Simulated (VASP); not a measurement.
A run of VASP 6.6.1 is set up as follows.

Contents of INCAR:

```
SYSTEM = In
PREC     = Accurate       ! precision mode
ENCUT    = 600            ! plane-wave cutoff, eV
EDIFF    = 1E-8           ! SCF threshold, eV
ISMEAR   = -1             ! smearing method
SIGMA    = 0.05           ! smearing width, eV
LREAL    = .False.        ! projectors in reciprocal space
LASPH    = .True.         ! aspherical terms in the spheres
NELM     = 60             ! most SCF steps
ALGO     = Normal         ! electronic algorithm
ISIF     = 3              ! what is computed and relaxed
LWAVE    = .False.        ! write WAVECAR
LCHARG   = .False.        ! write CHGCAR
GGA      = PS             ! functional
NBANDS   = 20             ! bands
IBRION   = 6              ! ionic algorithm
NFREE    = 2            
POTIM    = 0.015          ! step
NSW      = 1              ! ionic steps
```

File KPOINTS:

```
Automatic mesh
0
Gamma
  8 8 4
  0 0 0
```

Contents of POSCAR:

```
In
1.0
    3.3354847820      0.0000000000      0.0000000000
   -1.6677423910      2.8886145552      0.0000000000
    0.0000000000      0.0000000000      5.5091429200
In
2
Direct
    0.6666666667      0.3333333333      0.7500000000
    0.3333333333      0.6666666667      0.2500000000
```

Potentials or basis: VASP PAW PBE potentials, release 64 (In_d).

Run with:

```sh
$ cat potpaw_PBE.64/In_d/POTCAR > POTCAR
$ mpirun -np 1 vasp_std > vasp.out
```

Q: Estimate the Voigt bulk modulus.

A: 36 GPa.

Q: Predict the highest phonon frequency at Γ.

A: 89 cm⁻¹.

Elastic tensor in Voigt notation (GPa, in the Cartesian axes of the cell as first typed):
```
 17  31  55   0   0   0
 31  17  55   0   0   0
 55  55   6   0   0   0
  0   0   0 -60   0   0
  0   0   0   0 -60   0
  0   0   0   0   0  -7
```

Pressure term: the pressures along x, y and z are −1.8, −1.8 and −0.35 GPa, from the first "in kB" line of OUTCAR. VASP's IBRION = 6 tables leave the pressure out of the nine constants of the upper-left block (C11, C12, …, C33). This is a convention, and it matters only for a stressed cell: the moduli and the test of stability need the slopes of stress against strain, which include it. So each of those nine had the mean of the pressures along its two axes added, and the others, such as C44, are unchanged. For a stress that isn't hydrostatic this is approximate, and the constants may still be off by about 1.4 GPa. That makes C11 17 GPa in place of 19, and the Voigt bulk modulus 36 GPa in place of 37.

Caveat: the cell is under stress, which shifts elastic constants; the elastic tensor has a negative eigenvalue, so either the cell is unstable as it stands or the mesh is too thin; the PAW data sets were made with another functional, which shifts forces and pressure a little.

Cost: the PBEsol elastic-constant run behind this (2 atoms in its input) needed 15 min of wall time on one MPI rank of AMD EPYC 7R13 (Zen 3). The host was shared with other jobs.
